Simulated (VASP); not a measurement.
Crystal: TlAgS2.

```xyz
4
Lattice="4.1932 0.0000 0.0000 -2.0966 3.6315 0.0000 0.0000 0.0000 6.8103" Properties=species:S:1:pos:R:3 pbc="T T T"
Ag    0.0000    2.4210   -0.1641
Tl    2.0966    1.2105    3.5650
S     0.0000    2.4210    2.4616
S     2.0966    1.2105    6.0555
```

Program: VASP 6.6.1. Alike in all runs: task single point; potentials or basis VASP PAW PBE potentials, release 64 (Ag, Tl_d, S); cell as given; smearing fermi-dirac 0.02 eV.

Q: Order these runs on this cell by their pressure, lowest first.
A. level PBE; spin collinear, zero start; k mesh 6 × 6 × 4; cutoff (eV) 500
B. level r2SCAN; spin off; k mesh 6 × 6 × 4; cutoff (eV) 550
C. level PBE; spin off; k mesh 2 × 2 × 2; cutoff (eV) 500

A: B (-0.1 GPa), A (1.5 GPa), C (3.0 GPa).

Caveats: some runs use coarse meshes; the PAW data sets were made with another functional, which shifts forces and pressure a little (at least some runs).

Wall-clock times with 4 atoms in the input: PBE single point (2 runs), 24 s to 1.8 min each; r2SCAN single point, 5 min. They ran on one MPI rank of Intel Xeon (Emerald Rapids) or Intel Xeon 8481C. The times give a sense of scale, and aren't a controlled comparison. The hosts were shared with other jobs.
